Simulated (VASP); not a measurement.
# ZnS (P6_3mc) in VASP: single point with PBE+D4

Aim: the single point of ZnS with PBE+D4.

Everything below comes from runs of VASP 6.6.1. Logs are shortened: lines on timing, memory, paths and dates and some standing lists are left out, and cuts for length are marked.

### 1 The cell of the first run

The structure is hexagonal, space group P6_3mc (No. 186). The conventional cell has a = 3.761 Å, b = 3.761 Å, c = 6.153 Å, α = 90.00°, β = 90.00°, γ = 120.00°. Within 3.0 Å of Zn (site symmetry 3m) lie 4 S at 2.30 to 2.31 Å. Within 3.0 Å of S (site symmetry 3m) lie 4 Zn at 2.30 to 2.31 Å.

### 2 Single point, PBE+D4

File INCAR:

```
SYSTEM = ZnS
ALGO     = Normal         ! electronic algorithm
EDIFF    = 1E-6           ! SCF threshold, eV
ENCUT    = 500            ! plane-wave cutoff, eV
GGA      = PE             ! functional
GGA_COMPAT= .False.      
ISIF     = 2              ! what is computed and relaxed
ISMEAR   = -1             ! smearing method
IVDW     = 13             ! dispersion correction
LASPH    = .True.         ! aspherical terms in the spheres
LCHARG   = .True.         ! write CHGCAR
LELF     = .True.         ! ELF
LREAL    = .False.        ! projectors in reciprocal space
LVHAR    = .True.       
LWAVE    = .False.        ! write WAVECAR
NBANDS   = 26             ! bands
NELM     = 120            ! most SCF steps
PREC     = Accurate       ! precision mode
SIGMA    = 0.1            ! smearing width, eV
```

File KPOINTS:

```
k-points
0
Gamma
  6 6 3
  0 0 0
```

File POSCAR:

```
ZnS
1.0
    3.7612669800      0.0000000000      0.0000000000
   -1.8806334900      3.2573499800      0.0000000000
    0.0000000000      0.0000000000      6.1526471700
Zn S
2 2
Direct
    0.6666700000      0.3333300000      0.0000000000
    0.3333400000      0.6666700000      0.5000000000
    0.6666700000      0.3333300000      0.3750000000
    0.3333400000      0.6666700000      0.8750000000
```

Potentials or basis: VASP PAW PBE potentials, release 64 (Zn, S).

On the command line:

```sh
$ cat potpaw_PBE.64/Zn/POTCAR potpaw_PBE.64/S/POTCAR > POTCAR
$ mpirun -np 1 vasp_std > vasp.out
```

OUTCAR:

```text
SYSTEM = ZnS
   EDIFF = 1E-6
   ENCUT = 500
   GGA = PE
   ISIF = 2
   ISMEAR = -1
   IVDW = 13
   LASPH = .True.
   LREAL = .False.
   NELM = 120
   PREC = Accurate

 ion  position               nearest neighbor table
   1  0.667  0.333  0.000-   4 2.30   4 2.30   4 2.30   3 2.31
   2  0.333  0.667  0.500-   3 2.30   3 2.30   3 2.30   4 2.31
   3  0.667  0.333  0.375-   2 2.30   2 2.30   2 2.30   1 2.31
   4  0.333  0.667  0.875-   1 2.30   1 2.30   1 2.30   2 2.31

  LATTYP: Found a hexagonal cell.
 ALAT       =     3.7612669800
 C/A-ratio  =     1.6357911317

  Lattice vectors:

 A1 = (   3.7612669800,   0.0000000000,   0.0000000000)
 A2 = (  -1.8806334900,   3.2573499800,   0.0000000000)
 A3 = (   0.0000000000,   0.0000000000,   6.1526471700)

Analysis of symmetry for initial positions (statically):
=====================================================================
 Subroutine PRICEL returns:
 Original cell was already a primitive cell.

 Routine SETGRP: Setting up the symmetry group for a
 hexagonal supercell.

 Subroutine GETGRP returns: Found  4 space group operations
 (whereof  1 operations were pure point group operations)
 out of a pool of 24 trial point group operations.

The static configuration has the point symmetry C_1 .
 The point group associated with its full space group is C_2v.

Analysis of symmetry for dynamics (positions and initial velocities):
=====================================================================
 Subroutine PRICEL returns:
 Original cell was already a primitive cell.

 Routine SETGRP: Setting up the symmetry group for a
 hexagonal supercell.

 Subroutine GETGRP returns: Found  4 space group operations
 (whereof  1 operations were pure point group operations)
 out of a pool of 24 trial point group operations.

The dynamic configuration has the point symmetry C_1 .
 The point group associated with its full space group is C_2v.

 Subroutine INISYM returns: Found  4 space group operations
 (whereof  1 operations are pure point group operations),
 and found     1 'primitive' translations

----------------------------------------------------------------------------------------

                                     Primitive cell

  volume of cell :      75.3808

  direct lattice vectors                    reciprocal lattice vectors
     3.761266980  0.000000000  0.000000000     0.265867859  0.153499011  0.000000000
    -1.880633490  3.257349980  0.000000000     0.000000000  0.306998022  0.000000000
     0.000000000  0.000000000  6.152647170     0.000000000  0.000000000  0.162531667

  length of vectors
     3.761266980  3.761264577  6.152647170     0.306997826  0.306998022  0.162531667

  position of ions in fractional coordinates (direct lattice)
     0.666670000  0.333330000  0.000000000
     0.333340000  0.666670000  0.500000000
     0.666670000  0.333330000  0.375000000
     0.333340000  0.666670000  0.875000000

  ion indices of the primitive-cell ions
   primitive index   ion index
                 1           1
                 2           2
                 3           3
                 4           4

----------------------------------------------------------------------------------------

 KPOINTS: k-points

Automatic generation of k-mesh.
 Grid dimensions read from file:
 generate k-points for:    6    6    3

 Generating k-lattice:

  Cartesian coordinates                     Fractional coordinates (reciprocal lattice)
     0.044311310  0.025583168  0.000000000     0.166666667  0.000000000  0.000000000
     0.000000000  0.051166337  0.000000000     0.000000000  0.166666667  0.000000000
     0.000000000  0.000000000  0.054177222     0.000000000  0.000000000  0.333333333

  Length of vectors
     0.051166304  0.051166337  0.054177222

  Shift w.r.t. Gamma in fractional coordinates (k-lattice)
     0.000000000  0.000000000  0.000000000

 Subroutine IBZKPT returns following result:
 ===========================================

 Found     26 irreducible k-points:

 Following reciprocal coordinates:
            Coordinates               Weight
  0.000000  0.000000  0.000000      1.000000
  0.166667 -0.000000  0.000000      4.000000
  0.000000  0.166667  0.000000      2.000000
  0.333333 -0.000000  0.000000      4.000000
  0.000000  0.333333  0.000000      2.000000
  0.500000 -0.000000  0.000000      2.000000
[... 16 lines left out ...]
  0.333333  0.166667  0.333333      8.000000
 -0.166667  0.500000  0.333333      8.000000
 [... further k-points ...]
   k-points           NKPTS =     26   k-points in BZ     NKDIM =     26   number of bands    NBANDS=     26
   number of dos      NEDOS =    301   number of ions     NIONS =      4
   total plane-waves  NPLWV =  37632
   dimension x,y,z NGX =    28 NGY =   28 NGZ =   48
   dimension x,y,z NGXF=    56 NGYF=   56 NGZF=   96
   ions per type =               2   2
   NGX,Y,Z   is equivalent  to a cutoff of  12.38, 12.38, 12.97 a.u.
   NGXF,Y,Z  is equivalent  to a cutoff of  24.75, 24.75, 25.94 a.u.
 SYSTEM =  ZnS
   PREC   = accura    normal or accurate (medium, high low for compatibility)
   ISTART =      0    job   : 0-new  1-cont  2-samecut
   ICHARG =      2    charge: 1-file 2-atom 10-const
   ISPIN  =      1    spin polarized calculation?
   LNONCOLLINEAR =      F non collinear calculations
   LSORBIT =      F    spin-orbit coupling
   LASPH  =      T    aspherical Exc in radial PAW
   ENCUT  =  500.0 eV  36.75 Ry    6.06 a.u.   6.86  6.86 11.22*2*pi/ulx,y,z
   NELM   =    120;   NELMIN=  2; NELMDL= -5     # of ELM steps
   EDIFF  = 0.1E-05   stopping-criterion for ELM
   LREAL  =      F    real-space projection
   EDIFFG = 0.1E-04   stopping-criterion for IOM
   NSW    =      0    number of steps for IOM
   IBRION =     -1    ionic relax: 0-MD 1-quasi-New 2-CG
   NFREE  =      0    steps in history (QN), initial steepest desc. (CG)
   ISIF   =      2    stress and relaxation
   ISYM   =      2    0-nonsym 1-usesym 2-fastsym
   POTIM  = 0.5000    time-step for ionic-motion
   TEBEG  =    0.0;   TEEND  =   0.0 temperature during run
   PSTRESS=    0.0 pullay stress
   NELECT =      36.0000    total number of electrons
   NUPDOWN=      -1.0000    fix difference up-down
   EMIN   =  10.00;   EMAX   =-10.00  energy-range for DOS
   EFERMI =   0.00;   METHOD = LEGACY
   ISMEAR =    -1;   SIGMA  =   0.10  broadening in eV -4-tet -1-fermi 0-gaus
   EFERMI_NEDOS =   21; number of points for ismear=-14 and -15
   IALGO  =     38    algorithm
   IMIX   =      4    mixing-type and parameters
     AMIX     =   0.40;   BMIX     =  1.00
     AMIX_MAG =   1.60;   BMIX_MAG =  1.00
  volume/ion in A,a.u.               =      18.85       127.17
  Fermi-wavevector in a.u.,A,eV,Ry     =   1.279643  2.418174 22.279350  1.637486
  Thomas-Fermi vector in A             =   2.412117
   LORBIT       =      0    0 simple, 1 ext, 2 COOP (PROOUT), +10 PAW based schemes
   GGA     = PE    functional components
   LHFCALC =     F    Hartree Fock is set to
   AEXX    =    0.0000 exact exchange contribution
   IVDW    =    13    specifies the selected vdW correction
   LEPSILON=     F    determine dielectric tensor
   LRPA    =     F    only Hartree local field effects (RPA)
 non-spin polarized calculation
  energy-cutoff  :      500.00
  volume of cell :       75.38
 maximum number of plane-waves:      1932
   NGX = 13   NGY = 13   NGZ = 23

 number of electron      35.9999971 magnetization

 Free energy of the ion-electron system (eV)
  ---------------------------------------------------
  ext. energy  EPLUGINS =         0.00000000
  ---------------------------------------------------
  free energy    TOTEN  =       -13.59424237 eV

  energy without entropy =      -13.59424180  energy(sigma->0) =      -13.59424208

 E-fermi :   3.8265     XC(G=0):  -9.8399

 val. band max:        2.5611815028   @ k =   0.0000   0.0000   0.0000
 cond. band min:       4.9642308456   @ k =   0.0000   0.0000   0.0000
 fundamental gap:      2.4030493428
 Fermi energy:         3.8264898392

 k-point     1 :       0.0000    0.0000    0.0000
  band No.  band energies     occupation
      1     -10.9313      2.00000
      2      -9.9085      2.00000
      3      -3.9711      2.00000
      4      -3.9590      2.00000
      5      -3.9590      2.00000
      6      -3.8703      2.00000
[... 18 lines left out ...]
     25      10.2655      0.00000
     26      12.0577      0.00000

 k-point     2 :       0.1667   -0.0000    0.0000
  band No.  band energies     occupation
      1     -10.7350      2.00000
      2      -9.8018      2.00000
      3      -3.9797      2.00000
      4      -3.9309      2.00000
      5      -3.9214      2.00000
      6      -3.8472      2.00000
[... 18 lines left out ...]
     25      10.8829      0.00000
     26      11.1151      0.00000

 k-point     3 :       0.0000    0.1667    0.0000
  band No.  band energies     occupation
      1     -10.7350      2.00000
      2      -9.8018      2.00000
      3      -3.9798      2.00000
      4      -3.9309      2.00000
      5      -3.9213      2.00000
      6      -3.8472      2.00000
[... 18 lines left out ...]
     25      10.8830      0.00000
     26      11.1150      0.00000

 k-point     4 :       0.3333   -0.0000    0.0000
  band No.  band energies     occupation
      1     -10.2607      2.00000
      2      -9.6112      2.00000
      3      -3.9812      2.00000
      4      -3.8735      2.00000
      5      -3.8633      2.00000
      6      -3.7138      2.00000
[... 18 lines left out ...]
     25      11.3386      0.00000
     26      12.4473      0.00000
[... 496 lines left out ...]
      1     -10.2220      2.00000
      2      -9.8506      2.00000
      3      -3.9814      2.00000
      4      -3.9222      2.00000
      5      -3.8526      2.00000
      6      -3.8190      2.00000
[... 18 lines left out ...]
     25      10.7158      0.00000
     26      11.6333      0.00000

 k-point    23 :       0.3333    0.1667    0.3333
  band No.  band energies     occupation
      1      -9.8441      2.00000
      2      -9.6525      2.00000
      3      -3.9371      2.00000
      4      -3.8727      2.00000
      5      -3.7974      2.00000
      6      -3.6950      2.00000
[... 18 lines left out ...]
     25      11.7952      0.00000
     26      12.0933      0.00000

 k-point    24 :      -0.1667    0.5000    0.3333
  band No.  band energies     occupation
      1      -9.8441      2.00000
      2      -9.6525      2.00000
      3      -3.9371      2.00000
      4      -3.8727      2.00000
      5      -3.7974      2.00000
      6      -3.6950      2.00000
[... 18 lines left out ...]
     25      11.7953      0.00000
     26      12.0933      0.00000

 [... further k-points ...]

------------------------ aborting loop because EDIFF is reached ----------------------------------------

  DFT-D4 for vdW energy calculation

  Edisp (eV):   -1.28278

  FORCE on cell =-STRESS in cart. coord.  units (eV):
  Direction    XX          YY          ZZ          XY          YZ          ZX
  --------------------------------------------------------------------------------------
  -------------------------------------------------------------------------------------
  Total       1.27676     1.27734     1.46641     0.00000     0.00000     0.00000
  in kB      27.13678    27.14924    31.16780     0.00000     0.00000     0.00000
  external pressure =       28.48 kB  Pullay stress =        0.00 kB

 VOLUME and BASIS-vectors are now :
 -----------------------------------------------------------------------------
  energy-cutoff  :      500.00
  volume of cell :       75.38
      direct lattice vectors                 reciprocal lattice vectors
     3.761266980  0.000000000  0.000000000     0.265867859  0.153499011  0.000000000
    -1.880633490  3.257349980  0.000000000     0.000000000  0.306998022  0.000000000
     0.000000000  0.000000000  6.152647170     0.000000000  0.000000000  0.162531667

 POSITION                                       TOTAL-FORCE (eV/Angst)
 -----------------------------------------------------------------------------------
      1.88065      1.08577      0.00000         0.000000      0.000149      0.020809
      0.00002      2.17158      3.07632        -0.000000     -0.000149      0.020809
      1.88065      1.08577      2.30724         0.000000      0.000164     -0.020809
      0.00002      2.17158      5.38357         0.000000     -0.000164     -0.020809
 -----------------------------------------------------------------------------------
    total drift:                               -0.000000     -0.000001      0.000799

  FREE ENERGIE OF THE ION-ELECTRON SYSTEM (eV)
  ---------------------------------------------------
  free  energy   TOTEN  =       -14.8770188327 eV

  energy  without entropy=      -14.8770182592  energy(sigma->0) =      -14.87701855
```

Wall time 46 s (1 thread of Intel Xeon 8481C, shared host); peak memory 0.2 GiB.

What came out:

| Quantity | Value |
| --- | --- |
| Free energy | -14.8770 eV |
| Pressure | 2.8 GPa |
| Largest force | 0.021 eV/Å |
| Band gap on the k mesh | 2.40 eV |
| Dispersion energy per atom | -0.321 eV |

Forces on the atoms (eV/Å):
```
Zn   0.000  0.000  0.021
Zn   0.000  0.000  0.021
S    0.000  0.000 -0.021
S    0.000  0.000 -0.021
```

Stress tensor (GPa, compression positive):
```
2.71 0.00 0.00
0.00 2.71 0.00
0.00 0.00 3.12
```

Levels at points of the mesh, in eV from the valence-band top:
```
           k point  band 15  band 16  band 17  band 18  band 19  band 20  band 21  band 22
(0.00, 0.00, 0.00)    -0.96    -0.07     0.00     0.00     2.40     3.15     6.27     6.27
(0.50, 0.00, 0.00)    -3.47    -2.40    -1.80    -0.95     3.61     4.37     5.10     6.89
(0.00, 0.50, 0.00)    -3.47    -2.40    -1.80    -0.95     3.61     4.37     5.10     6.89
```
